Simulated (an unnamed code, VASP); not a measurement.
# One calculation of BC5, two programs

The input INCAR:

```
ALGO = Normal
EDIFF = 1E-7
ENCUT = 520
GGA = PE
ISIF = 2
ISMEAR = 0
ISPIN = 2
LASPH = True
LCHARG = False
LORBIT = 11
LREAL = False
LWAVE = False
MAGMOM = 0 1 1 1 1 1
NBANDS = 24
NELM = 150
PREC = Accurate
SIGMA = 0.1
```

File KPOINTS:

```
k-points
0
Gamma
  6 6 2
```

File POSCAR:

```
BC5
1.0
    2.6143690550      0.0000000000      0.0000000000
   -1.3071845275      2.2641100165      0.0000000000
    0.0000000000      0.0000000000     13.4912636284
B C
1 5
Direct
    0.0000000000      0.0000000000      0.0000000000
    0.6666666667      0.3333333333      0.9488061056
    0.0000000000      0.0000000000      0.5597065985
    0.6666666667      0.3333333333      0.5000000000
    0.0000000000      0.0000000000      0.4402934015
    0.6666666667      0.3333333333      0.0511938944
```

Input for the unnamed code:

```yaml
crystal:
  lattice:
    - [2.614369055, 0.0, 0.0]
    - [-1.3071845275, 2.2641100165, 0.0]
    - [0.0, 0.0, 13.4912636284]
  atoms:
    - { symbol: B, position: [0.0, 0.0, 0.0] }
    - { symbol: C, position: [0.6666666667, 0.3333333333, 0.9488061056], spin: 1.0 }
    - { symbol: C, position: [0.0, 0.0, 0.5597065985], spin: 1.0 }
    - { symbol: C, position: [0.6666666667, 0.3333333333, 0.5], spin: 1.0 }
    - { symbol: C, position: [0.0, 0.0, 0.4402934015], spin: 1.0 }
    - { symbol: C, position: [0.6666666667, 0.3333333333, 0.0511938944], spin: 1.0 }
basis:
  ecutwfc: 420
kpoints:
  mp_grid: { grid: [6, 6, 2] }
hamiltonian:
  xc: pbe
scf:
  occupations: { method: gaussian, width: 0.1 }
  lower_state_search: "off"
output:
  forces: true
  stress: true
  eigenvalues: true
  populations: true
magnetization:
  spin_polarized: true
```

Change from the starting cell: species swapped into the Ca5Mg type (P-6m2, No. 187).

Alike in both runs: task single point; functional PBE; k mesh 6 × 6 × 2; occupations gaussian, width 0.1 eV; collinear spin.

```csv
,VASP,unnamed code
version,VASP 6.6.1,unnamed code
potentials or method,"VASP PAW PBE potentials, release 64 (B, C)","scalar-relativistic, plane waves, PAW"
plane-wave cutoff (eV),520,420
valence electrons in the cell,23,23
```

|  | VASP | unnamed code | unnamed code less VASP |
| --- | --- | --- | --- |
| gap on the k mesh at the Fermi level (eV) | none | none | - |
| pressure (GPa) | 0.1 | -0.2 | -0.28 |
| traceless stress, the component that is largest in VASP (GPa) | 0.28 | 0.05 | -0.228 |
| rms of the force components (eV/Å) | 0.048 | 0.005 | -0.0434 |
| net moment per atom (μB) | 0.04 | 0.04 | 0.000 |
| size of the moment on the site where the two differ most (μB) | 0.08 | 0.07 | -0.010 |

Site moments also hang on the region over which each program counts them. Atom by atom the forces differ by 0.053 eV/Å (rms over components). A gap of «none» marks a metal or a gap that the smearing closes. The unnamed code's warnings: seeded moment not kept.

The k mesh is coarse, so the values compare programs but aren't converged.

Run times:

- unnamed code: 5 s of wall time on 1 thread of an AMD EPYC 9R45 (Zen 5), started by `dft run input.yaml --threads 1 --pin off --max-ram 2560MiB --backend cpu --events-out ev --progress --plain --runs-dir out`.

Each time is that of a single run on a host shared with other jobs, which can slow it. A time includes anything else that the run computed. The unnamed code was a development build.
